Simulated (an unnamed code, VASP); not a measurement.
# Two plane-wave programs on Al2InN3

```xyz
6
Lattice="-1.6373 4.9529 2.3345 1.6373 -4.9529 2.3345 1.6373 4.9529 -2.3345" Properties=species:S:1:pos:R:3 pbc="T T T"
Al    1.6373    1.6879    2.3402
Al    0.0000    3.2650    0.0057
N     0.0000    1.8144    1.2802
N     1.6373    3.1386   -1.0544
N     0.0000    4.9529    0.9154
In    0.0000    0.0000    0.0147
```

Alike in both runs: task single point; functional r2SCAN; k mesh 8 × 8 × 8; no spin polarisation.

|  | VASP | unnamed code |
| --- | --- | --- |
| version | VASP 6.6.1 | unnamed code |
| potentials or method | VASP PAW PBE potentials, release 64 (Al, N, In_d) | plane waves, PAW |
| plane-wave cutoff (eV) | 520 | 500 |
| occupations | gaussian, width 0.01 eV | fixed |
| valence electrons in the cell | 34 | 34 |

The unnamed code gave:

```
gap on the k mesh at the Fermi level (eV) : 1.88
pressure (GPa)                            : -9.6
rms of the force components (eV/Å)        : 0.045
```

Q: Estimate VASP's values.

A: gap on the k mesh at the Fermi level (eV): 1.90; pressure (GPa): -9.7; rms of the force components (eV/Å): 0.040.

VASP's potentials were made for PBE, not for r2SCAN.

How long it took:

- unnamed code: 19 s of wall time on 2 threads of an Arm Neoverse V1, started by `dft run input.yaml --threads 2 --pin off --max-ram 3686MiB --backend cpu --events-out ev --progress --plain --runs-dir out`.

Each run was timed once on a host shared with other jobs, which can slow it. A time includes anything else that the run computed. The unnamed code was a development build. These times show the scale of the cost.
